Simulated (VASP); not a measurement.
Set up this calculation in VASP 6.6.1, as the native input.

* Task: relaxation of cell and atoms
* Functional: PBE
* Potentials or basis: VASP PAW PBE potentials, release 64 (P, N)
* Cutoff: 600 eV
* k mesh: 6 × 6 × 4
* Occupations: gaussian, width 0.1 eV
* Spin: no spin polarisation
* Dipole correction: no
* Further INCAR settings: ALGO = Normal; EDIFF = 1e-06; IBRION = 2; EDIFFG = -0.04; NSW = 90; ISIF = 3

The structure of P3N lies in POSCAR:

```
P3N
1.0
    3.9423926895      0.0000000000      0.0000000000
   -1.9711963448      3.4142122208      0.0000000000
    0.0000000000      0.0000000000      4.5375085647
P N
3 1
Direct
    0.4288861508      0.0202487777      0.8184968047
    0.9797512223      0.4086373731      0.8184968047
    0.5913626269      0.5711138492      0.8184968047
    0.6666666667      0.3333333333      0.1250000000
```

The cell was generated, and may not be a known phase.

These files were run (other wordings do the same):

INCAR

```
PREC = Accurate ; ENCUT = 600
EDIFF = 1E-6 ; ISMEAR = 0
SIGMA = 0.1 ; LREAL = F
LASPH = T ; NELM = 60
ALGO = Normal ; ISIF = 3
LWAVE = F ; LCHARG = F
GGA = PE ; IBRION = 2
NSW = 90 ; EDIFFG = -0.04
```

KPOINTS

```
regular mesh
0
Gamma
  6 6 4
```

Potentials or basis: VASP PAW PBE potentials, release 64 (P, N).

Launch:

```console
$ cat potpaw_PBE.64/P/POTCAR potpaw_PBE.64/N/POTCAR > POTCAR
$ mpirun -np 1 vasp_std > vasp.out
```

It gave:

| Quantity | Value |
| --- | --- |
| Relaxed volume | 28.50 Å³/atom |
| Relaxed cell | a = 5.303 Å, b = 5.303 Å, c = 4.681 Å, α = 90.00°, β = 90.00°, γ = 120.00° |
| Space group after relaxing (to 0.1 Å) | P31m (No. 157) |
| Energy gained by relaxing | 1332.6 meV/atom |
| Ionic steps | 61 |
| Pressure after relaxing | 0.1 GPa |
| Largest force after relaxing | 0.024 eV/Å |
| Band gap on the k mesh | 2.58 eV (least direct gap 2.95 eV) |

Caveat: the volume moved by over 15 % at a fixed basis, so the end points are rough; this functional lacks dispersion, which binds layers or chains, so the pressure and a relaxed spacing across them are unreliable.

Run time: 17 min on 1 thread of Intel(R) Xeon(R) Platinum 8259CL CPU @ 2.50GHz (Skylake/Cascade Lake), with other jobs on the host, peak memory 0.2 GiB.
